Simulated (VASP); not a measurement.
# Au (Fm-3m) in VASP: single point with r2SCAN+rVV10

Aim: the single point of Au with r2SCAN+rVV10.

Program: VASP 6.6.1. These are calculated values, not measurements. Logs are shortened: lines on timing, memory, paths and dates and some standing lists are left out, and cuts for length are marked.

### 1 The cell of the first run

It takes space group Fm-3m (No. 225, cubic). Conventional cell: a = 4.100 Å, b = 4.100 Å, c = 4.100 Å, α = 90.00°, β = 90.00°, γ = 90.00°. Within 3.8 Å of Au (site symmetry m-3m) lie 12 Au at 2.90 Å.

### 2 Single point, r2SCAN+rVV10

File POSCAR:

```
Au
1.0
    0.0000000000      2.0500494185      2.0500494185
    2.0500494185      0.0000000000      2.0500494185
    2.0500494185      2.0500494185      0.0000000000
Au
1
Direct
    0.0000000000      0.0000000000      0.0000000000
```

File INCAR.step1:

```
SYSTEM = Au
PREC = Accurate
ENCUT = 550
ISMEAR = 0
SIGMA = 0.1
LREAL = .False.
LASPH = .True.
NELM = 120
NBANDS = 12
GGA = PE
ALGO = Normal
EDIFF = 1E-5
LWAVE = .True.
LCHARG = .False.
GGA_COMPAT = .False.
```

File INCAR.step2:

```
SYSTEM = Au
PREC = Accurate
ENCUT = 550
EDIFF = 1E-6
ISMEAR = 0
SIGMA = 0.1
LREAL = .False.
LASPH = .True.
NELM = 120
ALGO = Normal
ISIF = 2
LWAVE = .False.
LCHARG = .False.
METAGGA = R2SCAN
LMIXTAU = .True.
LUSE_VDW = .True.
IVDW_NL = 2
BPARAM = 11.95
CPARAM = 0.0093
NBANDS = 12
ISTART = 1
GGA_COMPAT = .False.
```

File KPOINTS:

```
Automatic mesh
0
Gamma
  18 18 18
  0 0 0
```

Potentials or basis: VASP PAW PBE potentials, release 64 (Au).

Started as:

```sh
$ cat potpaw_PBE.64/Au/POTCAR > POTCAR
$ cp INCAR.step1 INCAR
$ mpirun -np 1 vasp_std > vasp.out
$ cp INCAR.step2 INCAR
$ mpirun -np 1 vasp_std > vasp.out
```

OUTCAR:

```text
SYSTEM = Au
   PREC = Accurate
   ENCUT = 550
   EDIFF = 1E-6
   ISMEAR = 0
   LREAL = .False.
   LASPH = .True.
   NELM = 120
   ISIF = 2
   METAGGA = R2SCAN
   IVDW_NL = 2
   BPARAM = 11.95
   ISTART = 1

 ion  position               nearest neighbor table
   1  0.000  0.000  0.000-

  LATTYP: Found a face centered cubic cell.
 ALAT       =     4.1000988370

  Lattice vectors:

 A1 = (   0.0000000000,   2.0500494185,   2.0500494185)
 A2 = (   2.0500494185,   0.0000000000,   2.0500494185)
 A3 = (   2.0500494185,   2.0500494185,   0.0000000000)

Analysis of symmetry for initial positions (statically):
=====================================================================
 Subroutine PRICEL returns:
 Original cell was already a primitive cell.

 Routine SETGRP: Setting up the symmetry group for a
 face centered cubic supercell.

 Subroutine GETGRP returns: Found 48 space group operations
 (whereof 48 operations were pure point group operations)
 out of a pool of 48 trial point group operations.

The static configuration has the point symmetry O_h .

Analysis of symmetry for dynamics (positions and initial velocities):
=====================================================================
 Subroutine PRICEL returns:
 Original cell was already a primitive cell.

 Routine SETGRP: Setting up the symmetry group for a
 face centered cubic supercell.

 Subroutine GETGRP returns: Found 48 space group operations
 (whereof 48 operations were pure point group operations)
 out of a pool of 48 trial point group operations.

The dynamic configuration has the point symmetry O_h .

 Subroutine INISYM returns: Found 48 space group operations
 (whereof 48 operations are pure point group operations),
 and found     1 'primitive' translations

----------------------------------------------------------------------------------------

                                     Primitive cell

  volume of cell :      17.2315

  direct lattice vectors                    reciprocal lattice vectors
     0.000000000  2.050049418  2.050049418    -0.243896560  0.243896560  0.243896560
     2.050049418  0.000000000  2.050049418     0.243896560 -0.243896560  0.243896560
     2.050049418  2.050049418  0.000000000     0.243896560  0.243896560 -0.243896560

  length of vectors
     2.899207691  2.899207691  2.899207691     0.422441233  0.422441233  0.422441233

  position of ions in fractional coordinates (direct lattice)
     0.000000000  0.000000000  0.000000000

  ion indices of the primitive-cell ions
   primitive index   ion index
                 1           1
[... 77 lines left out ...]
   NFREE  =      0    steps in history (QN), initial steepest desc. (CG)
   ISIF   =      2    stress and relaxation
   ISYM   =      2    0-nonsym 1-usesym 2-fastsym
   POTIM  = 0.5000    time-step for ionic-motion
   TEBEG  =    0.0;   TEEND  =   0.0 temperature during run
   PSTRESS=    0.0 pullay stress
   NELECT =      11.0000    total number of electrons
   NUPDOWN=      -1.0000    fix difference up-down
   EMIN   =  10.00;   EMAX   =-10.00  energy-range for DOS
   EFERMI =   0.00;   METHOD = LEGACY
   ISMEAR =     0;   SIGMA  =   0.10  broadening in eV -4-tet -1-fermi 0-gaus
   EFERMI_NEDOS =   21; number of points for ismear=-14 and -15
   IALGO  =     38    algorithm
   IMIX   =      4    mixing-type and parameters
     AMIX     =   0.40;   BMIX     =  1.00
     AMIX_MAG =   1.60;   BMIX_MAG =  1.00
  volume/ion in A,a.u.               =      17.23       116.28
  Fermi-wavevector in a.u.,A,eV,Ry     =   1.409607  2.663771 27.034668  1.986992
  Thomas-Fermi vector in A             =   2.531646
   LORBIT       =      0    0 simple, 1 ext, 2 COOP (PROOUT), +10 PAW based schemes
   METAGGA = R2SCAN    functional components
   LHFCALC =     F    Hartree Fock is set to
   AEXX    =    0.0000 exact exchange contribution
   IVDW_NL    =     2    kernel type
   BPARAM     =11.9500
   IVDW    =     0    specifies the selected vdW correction
   LEPSILON=     F    determine dielectric tensor
   LRPA    =     F    only Hartree local field effects (RPA)
 non-spin polarized calculation
 Gauss-broadening in eV      SIGMA  =   0.10
  energy-cutoff  :      550.00
  volume of cell :       17.23
 maximum number of plane-waves:       531
 NGX is ok and might be reduce to    24

 number of electron      11.0000000 magnetization

 Free energy of the ion-electron system (eV)
  ---------------------------------------------------
  ext. energy  EPLUGINS =         0.00000000
  ---------------------------------------------------
  free energy    TOTEN  =       -50.38644340 eV

  energy without entropy =      -50.38523833  energy(sigma->0) =      -50.38584086

 E-fermi :   9.0955     XC(G=0): -13.5837

 val. band max:        9.0815713247   @ k =   0.5000   0.2778   0.1111
 cond. band min:       9.1226741130   @ k =   0.5000   0.1667   0.0556
 fundamental gap:      0.0411027883
 Fermi energy:         9.0955337836

 k-point     1 :       0.0000    0.0000    0.0000
  band No.  band energies     occupation
      1      -0.8649      2.00000
      2       4.2470      2.00000
      3       4.2470      2.00000
      4       4.2470      2.00000
      5       5.7537      2.00000
      6       5.7537      2.00000
      7      24.4413      0.00000
      8      28.4692      0.00000
      9      28.4692      0.00000
     10      28.4692      0.00000
     11      33.6960      0.00000
     12      38.0482      0.00000
[... 331 lines left out ...]
 k-point    24 :      -0.2222    0.0556    0.0000
  band No.  band energies     occupation
      1       0.9614      2.00000
      2       4.0113      2.00000
      3       4.5570      2.00000
      4       4.5897      2.00000
      5       5.6710      2.00000
      6       6.1597      2.00000
      7      21.1863      0.00000
      8      25.5128      0.00000
      9      28.3557      0.00000
     10      30.8565      0.00000
     11      31.3088      0.00000
     12      32.8732      0.00000

 [... further k-points ...]
[... 5 lines left out ...]
  --------------------------------------------------------------------------------------
  -------------------------------------------------------------------------------------
  Total        0.1402333      0.1402333      0.1402333      0.0000000      0.0000000     -0.0000000
  in kB       13.0388345     13.0388345     13.0388345      0.0000000      0.0000000     -0.0000000
  external PRESSURE =      13.0388345 kB  Pullay stress =       0.0000000 kB

 VOLUME and BASIS-vectors are now :
 -----------------------------------------------------------------------------
  energy-cutoff  :      550.00
  volume of cell :       17.23
      direct lattice vectors                 reciprocal lattice vectors
     0.000000000  2.050049418  2.050049418    -0.243896560  0.243896560  0.243896560
     2.050049418  0.000000000  2.050049418     0.243896560 -0.243896560  0.243896560
     2.050049418  2.050049418  0.000000000     0.243896560  0.243896560 -0.243896560

 POSITION                                       TOTAL-FORCE (eV/Angst)
 -----------------------------------------------------------------------------------
      0.00000      0.00000      0.00000        -0.000000     -0.000000     -0.000000
 -----------------------------------------------------------------------------------
    total drift:                                0.000000     -0.000000     -0.000000

  FREE ENERGIE OF THE ION-ELECTRON SYSTEM (eV)
  ---------------------------------------------------
  free  energy   TOTEN  =       -50.3864433959 eV

  energy  without entropy=      -50.3852383272  energy(sigma->0) =      -50.38584086
```

It took 3.1 min on 1 thread of AMD EPYC (Zen 3), shared host; peak memory 0.22 GiB.

What came out:

- Free energy: -50.3864 eV
- Pressure: 1.3 GPa
- Band gap on the k mesh: zero (an odd number of electrons rules out a gap without spin polarisation)

Caveat: the PAW data sets were made with another functional, which shifts forces and pressure a little; spin-orbit coupling is left out, which moves the levels of the heavy elements.

The gap in the log of VASP goes by the Fermi energy; the results here count the filled bands.